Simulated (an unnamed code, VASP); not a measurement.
## Two plane-wave programs on KF

The input INCAR:

```
SYSTEM = KF
  ALGO = Normal
  EDIFF = 1E-6
  ENCUT = 600
  GGA = PE
  GGA_COMPAT = .FALSE.
  ISIF = 2
  ISMEAR = 0
  LASPH = .TRUE.
  LCHARG = .FALSE.
  LREAL = .FALSE.
  LWAVE = .FALSE.
  NBANDS = 15
  NELM = 120
  PREC = Accurate
  SIGMA = 0.01
```

KPOINTS

```
k-points
0
G
  6 6 6
  0 0 0
```

Contents of POSCAR:

```
KF
1.0
    0.0000000000      2.7102691929      2.7102691929
    2.7102691929      0.0000000000      2.7102691929
    2.7102691929      2.7102691929      0.0000000000
K F
1 1
Direct
    0.0000000000      0.0000000000      0.0000000000
    0.5000000000      0.5000000000      0.5000000000
```

Input for the unnamed code:

```yaml
crystal:
  lattice:
    - [0.0, 2.7102691929, 2.7102691929]
    - [2.7102691929, 0.0, 2.7102691929]
    - [2.7102691929, 2.7102691929, 0.0]
  atoms:
    - { symbol: K, position: [0.0, 0.0, 0.0] }
    - { symbol: F, position: [0.5, 0.5, 0.5] }
kpoints:
  mp_grid: { grid: [6, 6, 6] }
hamiltonian:
  xc: pbe
scf:
  occupations: { method: fixed }
  n_extra_bands: 4
output:
  forces: true
  stress: true
  eigenvalues: true
```

Alike in both runs: task single point; functional PBE; k mesh 6 × 6 × 6; no spin polarisation.

|  | VASP | unnamed code |
| --- | --- | --- |
| version | VASP 6.6.1 | unnamed code |
| potentials or method | VASP PAW PBE potentials, release 64 (K_sv, F) | plane waves, PAW |
| plane-wave cutoff (eV) | 600 | 420 |
| occupations | gaussian, width 0.01 eV | fixed |
| valence electrons in the cell | 16 | 16 |

The unnamed code gave:

| Quantity | Value |
| --- | --- |
| gap on the k mesh at the Fermi level (eV) | 5.96 |
| pressure (GPa) | 0.0 |

**Question.** Which values does VASP return?

**Answer.** gap on the k mesh at the Fermi level (eV): 5.95; pressure (GPa): 0.0.

Run times:

- unnamed code: 0.44 s of wall time on 2 threads of an Arm Neoverse V1, started by `dft run input.yaml --threads 2 --pin off --max-ram 2764MiB --backend cpu --events-out ev --progress --plain --runs-dir out`.

Each run was timed once on a host shared with other jobs, which can slow it. A run may also have computed things that aren't shown. The unnamed code was a development build. These times show the scale of the cost.
